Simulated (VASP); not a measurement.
# AlCo (P4mm) in VASP: single point with PBE

Aim: the single point of AlCo with PBE.

Program: VASP 6.6.1. These are calculated values, not measurements. Logs are shortened: lines on timing, memory, paths and dates and some standing lists are left out, and cuts for length are marked.

### 1 The cell of the first run

It takes space group P4mm (No. 99, tetragonal). The conventional cell has a = 2.852 Å, b = 2.852 Å, c = 8.406 Å, α = 90.00°, β = 90.00°, γ = 90.00°. Within 3.3 Å of Al (site symmetry 4mm) lie 8 Co at 2.47 Å and 6 Al at 2.70 to 2.85 Å. Within 3.3 Å of Al (site symmetry 4mm) lie 8 Co at 2.47 Å and 6 Al at 2.85 Å. Al (site symmetry 4mm) has 8 Co at 2.39 to 2.47 Å and 6 Al at 2.70 to 2.85 Å within 3.2 Å. Within 3.2 Å of Co (site symmetry 4mm) lie 8 Al at 2.39 to 2.47 Å and 6 Co at 2.70 to 2.85 Å. Within 3.3 Å of Co (site symmetry 4mm) lie 8 Al at 2.47 Å and 6 Co at 2.85 Å. Co (site symmetry 4mm) has 8 Al at 2.47 Å and 6 Co at 2.70 to 2.85 Å within 3.3 Å.

### 2 Single point, PBE (the distance across one plane changed)

INCAR reads:

```
SYSTEM = AlCo
ALGO = Fast
EDIFF = 1E-7
ENCUT = 520
GGA = PE
ISIF = 2
ISMEAR = 0
LASPH = .TRUE.
LCHARG = .TRUE.
LELF = .TRUE.
LREAL = .FALSE.
LVHAR = .TRUE.
LWAVE = .FALSE.
NBANDS = 27
NELM = 60
PREC = Accurate
SIGMA = 0.15
```

KPOINTS reads:

```
k-points
0
G
  21 21 7
  0 0 0
```

POSCAR reads:

```
AlCo
1.0
    0.0000000000     -2.8519024102      0.0000000000
    0.0000000000      0.0000000000     -2.8519024102
    8.4057072306      0.0000000000      0.0000000000
Al Co
3 3
Direct
    1.0000000000      1.0000000000      0.2544442905
    1.0000000000      1.0000000000      0.5937259633
    1.0000000000      1.0000000000      0.9330076361
    0.5000000000      0.5000000000      0.0848034541
    0.5000000000      0.5000000000      0.4240851269
    0.5000000000      0.5000000000      0.7633667997
```

Potentials or basis: VASP PAW PBE potentials, release 64 (Al, Co).

Launch:

```
$ cat potpaw_PBE.64/Al/POTCAR potpaw_PBE.64/Co/POTCAR > POTCAR
$ mpirun -np 1 vasp_std > vasp.out
```

OUTCAR:

```text
SYSTEM = AlCo
   EDIFF = 1E-7
   ENCUT = 520
   GGA = PE
   ISIF = 2
   ISMEAR = 0
   LASPH = .TRUE.
   LREAL = .FALSE.
   NELM = 60
   PREC = Accurate

 ion  position               nearest neighbor table
   1  0.000  0.000  0.254-   4 2.47   4 2.47   4 2.47   4 2.47   5 2.47   5 2.47   5 2.47   5 2.47
                             3 2.70   2 2.85
   2  0.000  0.000  0.594-   5 2.47   6 2.47   5 2.47   6 2.47   5 2.47   6 2.47   5 2.47   6 2.47
                             3 2.85   1 2.85
   3  0.000  0.000  0.933-   4 2.39   4 2.39   4 2.39   4 2.39   6 2.47   6 2.47   6 2.47   6 2.47
                             1 2.70   2 2.85
   4  0.500  0.500  0.085-   3 2.39   3 2.39   3 2.39   3 2.39   1 2.47   1 2.47   1 2.47   1 2.47
                             6 2.70   5 2.85
   5  0.500  0.500  0.424-   2 2.47   2 2.47   2 2.47   2 2.47   1 2.47   1 2.47   1 2.47   1 2.47
                             6 2.85   4 2.85
   6  0.500  0.500  0.763-   2 2.47   3 2.47   2 2.47   3 2.47   2 2.47   3 2.47   2 2.47   3 2.47
                             4 2.70   5 2.85

  LATTYP: Found a simple tetragonal cell.
 ALAT       =     2.8519024102
 C/A-ratio  =     2.9474035298

  Lattice vectors:

 A1 = (   0.0000000000,  -2.8519024102,   0.0000000000)
 A2 = (   0.0000000000,   0.0000000000,  -2.8519024102)
 A3 = (   8.4057072306,   0.0000000000,   0.0000000000)

Analysis of symmetry for initial positions (statically):
=====================================================================
 Subroutine PRICEL returns:
 Original cell was already a primitive cell.

 Routine SETGRP: Setting up the symmetry group for a
 simple tetragonal supercell.

 Subroutine GETGRP returns: Found  8 space group operations
 (whereof  8 operations were pure point group operations)
 out of a pool of 16 trial point group operations.

The static configuration has the point symmetry C_4v.

Analysis of symmetry for dynamics (positions and initial velocities):
=====================================================================
 Subroutine PRICEL returns:
 Original cell was already a primitive cell.

 Routine SETGRP: Setting up the symmetry group for a
 simple tetragonal supercell.

 Subroutine GETGRP returns: Found  8 space group operations
 (whereof  8 operations were pure point group operations)
 out of a pool of 16 trial point group operations.

The dynamic configuration has the point symmetry C_4v.

 Subroutine INISYM returns: Found  8 space group operations
 (whereof  8 operations are pure point group operations),
 and found     1 'primitive' translations

----------------------------------------------------------------------------------------

                                     Primitive cell

  volume of cell :      68.3665

  direct lattice vectors                    reciprocal lattice vectors
     0.000000000 -2.851902410  0.000000000     0.000000000 -0.350643134  0.000000000
     0.000000000  0.000000000 -2.851902410     0.000000000  0.000000000 -0.350643134
     8.405707231  0.000000000  0.000000000     0.118966789  0.000000000  0.000000000

  length of vectors
     2.851902410  2.851902410  8.405707231     0.350643134  0.350643134  0.118966789

  position of ions in fractional coordinates (direct lattice)
     0.000000000  0.000000000  0.254444290
     0.000000000  0.000000000  0.593725963
     0.000000000  0.000000000  0.933007636
     0.500000000  0.500000000  0.084803454
     0.500000000  0.500000000  0.424085127
     0.500000000  0.500000000  0.763366800

  ion indices of the primitive-cell ions
   primitive index   ion index
                 1           1
                 2           2
                 3           3
                 4           4
                 5           5
                 6           6

----------------------------------------------------------------------------------------

 KPOINTS: k-points

Automatic generation of k-mesh.
 Grid dimensions read from file:
 generate k-points for:   21   21    7

 Generating k-lattice:

  Cartesian coordinates                     Fractional coordinates (reciprocal lattice)
     0.000000000 -0.016697292  0.000000000     0.047619048  0.000000000  0.000000000
     0.000000000  0.000000000 -0.016697292     0.000000000  0.047619048  0.000000000
     0.016995256  0.000000000  0.000000000     0.000000000  0.000000000  0.142857143

  Length of vectors
     0.016697292  0.016697292  0.016995256

  Shift w.r.t. Gamma in fractional coordinates (k-lattice)
     0.000000000  0.000000000  0.000000000

 Subroutine IBZKPT returns following result:
 ===========================================

 Found    264 irreducible k-points:

 Following reciprocal coordinates:
            Coordinates               Weight
  0.000000  0.000000  0.000000      1.000000
  0.047619  0.000000  0.000000      4.000000
  0.095238  0.000000  0.000000      4.000000
  0.142857  0.000000  0.000000      4.000000
  0.190476  0.000000  0.000000      4.000000
  0.238095  0.000000  0.000000      4.000000
[... 16 lines left out ...]
  0.142857  0.095238  0.000000      8.000000
  0.190476  0.095238  0.000000      8.000000
 [... further k-points ...]
   k-points           NKPTS =    264   k-points in BZ     NKDIM =    264   number of bands    NBANDS=     27
   number of dos      NEDOS =    301   number of ions     NIONS =      6
   total plane-waves  NPLWV =  36864
   dimension x,y,z NGX =    24 NGY =   24 NGZ =   64
   dimension x,y,z NGXF=    48 NGYF=   48 NGZF=  128
   ions per type =               3   3
   NGX,Y,Z   is equivalent  to a cutoff of  13.99, 13.99, 12.66 a.u.
   NGXF,Y,Z  is equivalent  to a cutoff of  27.98, 27.98, 25.32 a.u.
 SYSTEM =  AlCo
   PREC   = accura    normal or accurate (medium, high low for compatibility)
   ISTART =      0    job   : 0-new  1-cont  2-samecut
   ICHARG =      2    charge: 1-file 2-atom 10-const
   ISPIN  =      1    spin polarized calculation?
   LNONCOLLINEAR =      F non collinear calculations
   LSORBIT =      F    spin-orbit coupling
   LASPH  =      T    aspherical Exc in radial PAW
   ENCUT  =  520.0 eV  38.22 Ry    6.18 a.u.   5.30  5.30 15.63*2*pi/ulx,y,z
   NELM   =     60;   NELMIN=  2; NELMDL= -5     # of ELM steps
   EDIFF  = 0.1E-06   stopping-criterion for ELM
   LREAL  =      F    real-space projection
   EDIFFG = 0.1E-05   stopping-criterion for IOM
   NSW    =      0    number of steps for IOM
   IBRION =     -1    ionic relax: 0-MD 1-quasi-New 2-CG
   NFREE  =      0    steps in history (QN), initial steepest desc. (CG)
   ISIF   =      2    stress and relaxation
   ISYM   =      2    0-nonsym 1-usesym 2-fastsym
   POTIM  = 0.5000    time-step for ionic-motion
   TEBEG  =    0.0;   TEEND  =   0.0 temperature during run
   PSTRESS=    0.0 pullay stress
   NELECT =      36.0000    total number of electrons
   NUPDOWN=      -1.0000    fix difference up-down
   EMIN   =  10.00;   EMAX   =-10.00  energy-range for DOS
   EFERMI =   0.00;   METHOD = LEGACY
   ISMEAR =     0;   SIGMA  =   0.15  broadening in eV -4-tet -1-fermi 0-gaus
   EFERMI_NEDOS =   21; number of points for ismear=-14 and -15
   IALGO  =     68    algorithm
   IMIX   =      4    mixing-type and parameters
     AMIX     =   0.40;   BMIX     =  1.00
     AMIX_MAG =   1.60;   BMIX_MAG =  1.00
  volume/ion in A,a.u.               =      11.39        76.89
  Fermi-wavevector in a.u.,A,eV,Ry     =   1.321989  2.498197 23.778285  1.747655
  Thomas-Fermi vector in A             =   2.451703
   LORBIT       =      0    0 simple, 1 ext, 2 COOP (PROOUT), +10 PAW based schemes
   GGA     = PE    functional components
   LHFCALC =     F    Hartree Fock is set to
   AEXX    =    0.0000 exact exchange contribution
   IVDW    =     0    specifies the selected vdW correction
   LEPSILON=     F    determine dielectric tensor
   LRPA    =     F    only Hartree local field effects (RPA)
 non-spin polarized calculation
 RMM-DIIS sequential band-by-band and
 Gauss-broadening in eV      SIGMA  =   0.15
  energy-cutoff  :      520.00
  volume of cell :       68.37
 maximum number of plane-waves:      1871
 NGX is ok and might be reduce to    24
   NGX = 11   NGY = 11   NGZ = 31

 number of electron      35.9999992 magnetization

 Free energy of the ion-electron system (eV)
  ---------------------------------------------------
  ext. energy  EPLUGINS =         0.00000000
  ---------------------------------------------------
  free energy    TOTEN  =       -35.88629501 eV

  energy without entropy =      -35.85763901  energy(sigma->0) =      -35.87196701

 E-fermi :  10.7627     XC(G=0): -12.3401

 val. band max:       10.7610538252   @ k =   0.4762   0.0476   0.0000
 cond. band min:      10.7742006190   @ k =   0.4286   0.1429   0.4286
 fundamental gap:      0.0131467938
 Fermi energy:        10.7626781671

 k-point     1 :       0.0000    0.0000    0.0000
  band No.  band energies     occupation
      1      -0.4089      2.00000
      2       1.6365      2.00000
      3       1.8013      2.00000
      4       6.5472      2.00000
      5       6.6946      2.00000
      6       7.6988      2.00000
[... 19 lines left out ...]
     26      19.3063      0.00000
     27      19.3595      0.00000

 k-point     2 :       0.0476    0.0000    0.0000
  band No.  band energies     occupation
      1      -0.3659      2.00000
      2       1.6762      2.00000
      3       1.8404      2.00000
      4       6.5708      2.00000
      5       6.7159      2.00000
      6       7.6979      2.00000
[... 19 lines left out ...]
     26      19.1548      0.00000
     27      19.4221      0.00000

 k-point     3 :       0.0952    0.0000    0.0000
  band No.  band energies     occupation
      1      -0.2372      2.00000
      2       1.7945      2.00000
      3       1.9571      2.00000
      4       6.6403      2.00000
      5       6.7781      2.00000
      6       7.6854      2.00000
[... 594 lines left out ...]
      1       0.1456      2.00000
      2       2.1444      2.00000
      3       2.3020      2.00000
      4       6.8391      2.00000
      5       6.9584      2.00000
      6       7.6796      2.00000
[... 19 lines left out ...]
     26      18.0201      0.00000
     27      18.2383      0.00000

 k-point    24 :       0.1905    0.0952    0.0000
  band No.  band energies     occupation
      1       0.4401      2.00000
      2       2.4110      2.00000
      3       2.5645      2.00000
      4       6.9766      2.00000
      5       7.0816      2.00000
      6       7.5879      2.00000
[... 19 lines left out ...]
     26      18.3119      0.00000
     27      18.4958      0.00000

 [... further k-points ...]

------------------------ aborting loop because EDIFF is reached ----------------------------------------

  FORCE on cell =-STRESS in cart. coord.  units (eV):
  Direction    XX          YY          ZZ          XY          YZ          ZX
  --------------------------------------------------------------------------------------
  -------------------------------------------------------------------------------------
  Total        2.5726731      1.1174120      1.1174120      0.0000000      0.0000000     -0.0000000
  in kB       60.2908781     26.1866732     26.1866732      0.0000000      0.0000000     -0.0000000
  external PRESSURE =      37.5547415 kB  Pullay stress =       0.0000000 kB

 VOLUME and BASIS-vectors are now :
 -----------------------------------------------------------------------------
  energy-cutoff  :      520.00
  volume of cell :       68.37
      direct lattice vectors                 reciprocal lattice vectors
     0.000000000 -2.851902410  0.000000000     0.000000000 -0.350643134  0.000000000
     0.000000000  0.000000000 -2.851902410     0.000000000  0.000000000 -0.350643134
     8.405707231  0.000000000  0.000000000     0.118966789  0.000000000  0.000000000

 POSITION                                       TOTAL-FORCE (eV/Angst)
 -----------------------------------------------------------------------------------
      2.13878      0.00000      0.00000         0.388438      0.000000     -0.000000
      4.99069      0.00000      0.00000         0.014804      0.000000     -0.000000
      7.84259      0.00000      0.00000        -1.038125     -0.000000     -0.000000
      0.71283     -1.42595     -1.42595         0.950530     -0.000000      0.000000
      3.56474     -1.42595     -1.42595        -0.015286     -0.000000     -0.000000
      6.41664     -1.42595     -1.42595        -0.300360     -0.000000      0.000000
 -----------------------------------------------------------------------------------
    total drift:                               -0.000225     -0.000000      0.000000

  FREE ENERGIE OF THE ION-ELECTRON SYSTEM (eV)
  ---------------------------------------------------
  free  energy   TOTEN  =       -35.8862950061 eV

  energy  without entropy=      -35.8576390071  energy(sigma->0) =      -35.87196701
```

It took 7.7 min on 1 thread of AMD EPYC 7R13 (Zen 3), shared host; peak memory 0.46 GiB.

What came out:

```
Free energy            : -35.8863 eV
Pressure               : 3.8 GPa
Largest force          : 1.038 eV/Å
Band gap on the k mesh : zero (bands 18 and 19 overlap by 0.96 eV)
```

Forces in eV/Å, atoms in the order of the input:
```
Al   0.388  0.000  0.000
Al   0.015  0.000  0.000
Al  -1.038  0.000  0.000
Co   0.951  0.000  0.000
Co  -0.015  0.000  0.000
Co  -0.300  0.000  0.000
```

Levels at points of the mesh, in eV from the Fermi level:
| k point | band 16 | band 17 | band 18 | band 19 | band 20 | band 21 |
| --- | --- | --- | --- | --- | --- | --- |
| (0.00, 0.00, 0.00) | -0.80 | -0.78 | -0.73 | 0.64 | 0.96 | 5.84 |

Caveat: the cell differs from its parent crystal (the distance across one plane changed); the cell stands under pressure; the run has no spin polarisation; forces of over 1 eV/Å act on the atoms, so gaps and moduli don't describe the material at rest.
